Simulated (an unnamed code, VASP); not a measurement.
**Two plane-wave programs on NbCu**

```
Nb Cu
1.0
     0.00000    2.34509    2.34509
     2.34509    0.00000    2.34509
     2.34509    2.34509    0.00000
Nb Cu
1 1
Direct
  0.50000 0.50000 0.50000
  0.00000 0.00000 0.00000
```

Alike in both runs: task single point; functional r2SCAN; k mesh 9 × 9 × 9; occupations methfessel-paxton of order 1, width 0.031 eV; no spin polarisation.

|  | VASP | unnamed code |
| --- | --- | --- |
| version | VASP 6.6.1 | unnamed code |
| potentials or method | VASP PAW PBE potentials, release 64 (Nb_sv, Cu) | PAW plane waves |
| plane-wave cutoff (eV) | 660 | 500 |
| valence electrons in the cell | 24 | 32 |

|  | VASP | unnamed code | unnamed code less VASP |
| --- | --- | --- | --- |
| pressure (GPa) | 64.9 | 64.9 | 0.00 |

VASP's potentials were made for PBE, not for r2SCAN. Both programs put the cell under a high pressure, so it lies far from rest at this level. VASP's potentials hold 24 valence electrons a cell and the unnamed code's 32, so a difference there can come from the potentials and not from the codes.
